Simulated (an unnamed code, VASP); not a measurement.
**Zn2Si3N in VASP and in the unnamed code**

Contents of INCAR:

```
SYSTEM = Zn2Si3N
PREC = Accurate
ENCUT = 520
EDIFF = 1E-6
ISMEAR = 0
SIGMA = 0.1
LREAL = .FALSE.
LASPH = .TRUE.
NELM = 150
ALGO = Normal
ISIF = 2
LWAVE = .FALSE.
LCHARG = .TRUE.
ISPIN = 2
MAGMOM = 0 0 0 0 0 1
LORBIT = 11
GGA = PE
LELF = .TRUE.
LVHAR = .TRUE.
NBANDS = 34
```

Contents of KPOINTS:

```
regular mesh
0
G
  6 6 6
  0 0 0
```

Contents of POSCAR:

```
Zn2Si3N
1.0
    2.4764261800      1.4297653200      4.0555787500
   -2.4764261800      1.4297653200      4.0555787500
    0.0000000000     -2.8595306400      4.0555787500
Zn Si N
2 3 1
Direct
    0.1240085700      0.1240085700      0.1240085700
    0.8759914300      0.8759914300      0.8759914300
    0.5000000000      0.0000000000      0.5000000000
    0.0000000000      0.5000000000      0.5000000000
    0.5000000000      0.5000000000      0.0000000000
    0.5000000000      0.5000000000      0.5000000000
```

Input for the unnamed code:

```yaml
crystal:
  lattice:
    - [2.47642618, 1.42976532, 4.05557875]
    - [-2.47642618, 1.42976532, 4.05557875]
    - [0.0, -2.85953064, 4.05557875]
  atoms:
    - { symbol: Zn, position: [0.12400857, 0.12400857, 0.12400857] }
    - { symbol: Zn, position: [0.87599143, 0.87599143, 0.87599143] }
    - { symbol: Si, position: [0.5, 0.0, 0.5] }
    - { symbol: Si, position: [0.0, 0.5, 0.5] }
    - { symbol: Si, position: [0.5, 0.5, 0.0] }
    - { symbol: "N", position: [0.5, 0.5, 0.5], spin: 1.0 }
basis:
  ecutwfc: 420
kpoints:
  mp_grid: { grid: [6, 6, 6] }
hamiltonian:
  xc: pbe
scf:
  occupations: { method: gaussian, width: 0.1 }
  lower_state_search: "off"
output:
  forces: true
  stress: true
  eigenvalues: true
  populations: true
magnetization:
  spin_polarized: true
```

Change from the starting cell: species swapped into the Er2Al3Ga type (R-3m, No. 166).

Alike in both runs: task single point; functional PBE; k mesh 6 × 6 × 6; occupations gaussian, width 0.1 eV; collinear spin.

|  | VASP | unnamed code |
| --- | --- | --- |
| version | VASP 6.6.1 | unnamed code |
| potentials or method | VASP PAW PBE potentials, release 64 (Zn, Si, N) | scalar-relativistic, plane waves, PAW |
| plane-wave cutoff (eV) | 520 | 420 |
| valence electrons in the cell | 41 | 41 |

```tsv
	VASP	unnamed code	unnamed code less VASP
gap on the k mesh at the Fermi level (eV)	none	none	-
pressure (GPa)	-2.0	-2.1	-0.06
traceless stress, the component that is largest in VASP (GPa)	-8.03	-8.08	-0.044
rms of the force components (eV/Å)	0.025	0.025	0.0000
net moment per atom (μB)	0.00	0.00	0.000
```

Atom by atom the forces differ by 0.000 eV/Å (rms over components). A gap of «none» marks a metal or a gap that the smearing closes. The unnamed code's warnings: seeded moment not kept.

Time and hardware:

|  | VASP | unnamed code |
| --- | --- | --- |
| wall time | not given | 22 s |
| run on | 1 core | 1 thread |
| processor | Intel Xeon 6975P-C (Granite Rapids) | AMD EPYC 7R43 (Zen 3) |
| launch command | `mpirun -np 1 vasp_std > vasp.out` | `dft run input.yaml --threads 1 --pin off --max-ram 2560MiB --backend cpu --events-out ev --progress --plain --runs-dir out` |

Each run was timed once on a host shared with other jobs, which can slow it. A time includes anything else that the run computed. The unnamed code was a development build.
